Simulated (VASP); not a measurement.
A run of VASP 6.6.1 is set up as follows.

INCAR

```
SYSTEM = NbC4
ALGO = Normal ; EDIFF = 1E-7
EDIFFG = -0.04 ; ENCUT = 600
GGA = PE ; GGA_COMPAT = .FALSE.
IBRION = 2 ; ISIF = 3
ISMEAR = 0 ; LASPH = .TRUE.
LCHARG = .FALSE. ; LREAL = .FALSE.
LWAVE = .FALSE. ; NELM = 120
NELMIN = 4 ; NSW = 90
PREC = Accurate ; SIGMA = 0.1
```

File KPOINTS:

```
k-points
0
G
  6 6 6
  0 0 0
```

The input POSCAR:

```
NbC4
1.0
   -2.4630088393      2.4630088393      2.4630088393
    2.4630088393     -2.4630088393      2.4630088393
    2.4630088393      2.4630088393     -2.4630088393
Nb C
1 4
Direct
    0.0000000000      0.0000000000      0.0000000000
    0.5000000000      0.5000000000      0.5000000000
    0.0000000000      0.0000000000      0.5000000000
    0.0000000000      0.5000000000      0.0000000000
    0.5000000000      0.0000000000      0.0000000000
```

Potentials or basis: VASP PAW PBE potentials, release 64 (Nb_sv, C).

The run is started by

```bash
$ cat potpaw_PBE.64/Nb_sv/POTCAR potpaw_PBE.64/C/POTCAR > POTCAR
$ mpirun -np 1 vasp_std > vasp.out
```

Predict the space group after relaxing (to 0.1 Å).

Im-3m (No. 229).

What does it give for the band gap on the k mesh?

Zero (an odd number of electrons rules out a gap without spin polarisation).

Step by step:
```tsv
step	energy change (eV)	largest force (eV/Å)	pressure (GPa)	volume (Å³)
1	0.0000	0.0000	0.77	59.77
2	-0.0002	0.0000	-0.66	60.27
3	-0.0006	0.0000	0.00	60.03
```

Caveat: an odd number of electrons without spin polarisation forces a metal; a magnetic or distorted state may lie lower.

Cost: the PBE cell relaxation behind this (5 atoms in its input) took 69 s on one MPI rank of Intel Xeon (Emerald Rapids). The host was shared with other jobs.
